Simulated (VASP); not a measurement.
Ta4N3, 7 atoms in the cell. The structure is trigonal, space group P321 (No. 150). Conventional cell: a = 4.335 Å, b = 4.335 Å, c = 6.133 Å, α = 90.00°, β = 90.00°, γ = 120.00°. Ta (site symmetry 3) has 4 Ta at 2.23 to 2.58 Å and 3 N at 2.29 Å within 2.9 Å. Within 3.0 Å of Ta (site symmetry 3) lie 7 Ta at 2.23 to 2.96 Å and 3 N at 2.79 Å. Within 2.6 Å of N (site symmetry 2) lie 2 N at 2.00 Å and 2 Ta at 2.29 Å. The cell was built from a structure type or drawn by symmetry, and may not be a known phase.

```yaml
Program: VASP 6.6.1
Task: single point
Functional: PBE
Potentials_or_basis: VASP PAW PBE potentials, release 64 (Ta_pv, N)
Cutoff: 600 eV
k_mesh: 6 × 6 × 4
Occupations: gaussian, width 0.1 eV
Spin: collinear spin
Starting_moments: "[1.0, 1.0, 1.0, 1.0, 0.0, 0.0, 0.0] μB"
Dipole_correction: no
Further_INCAR_settings: ALGO = Normal; EDIFF = 1e-06; NBANDS = 42
```

Potentials or basis: VASP PAW PBE potentials, release 64 (Ta_pv, N).

Launch:

```console
$ cat potpaw_PBE.64/Ta_pv/POTCAR potpaw_PBE.64/N/POTCAR > POTCAR
$ mpirun -np 1 vasp_std > vasp.out
```

Hardware: 1 thread of Intel(R) Xeon(R) 6975P-C (Granite Rapids) (shared host).

How long does it take, and how much memory?

It took 2.2 min on 1 thread of Intel(R) Xeon(R) 6975P-C (Granite Rapids), with other jobs on the host, peak memory 0.39 GiB. Counts: scf iterations 16, k points 24.
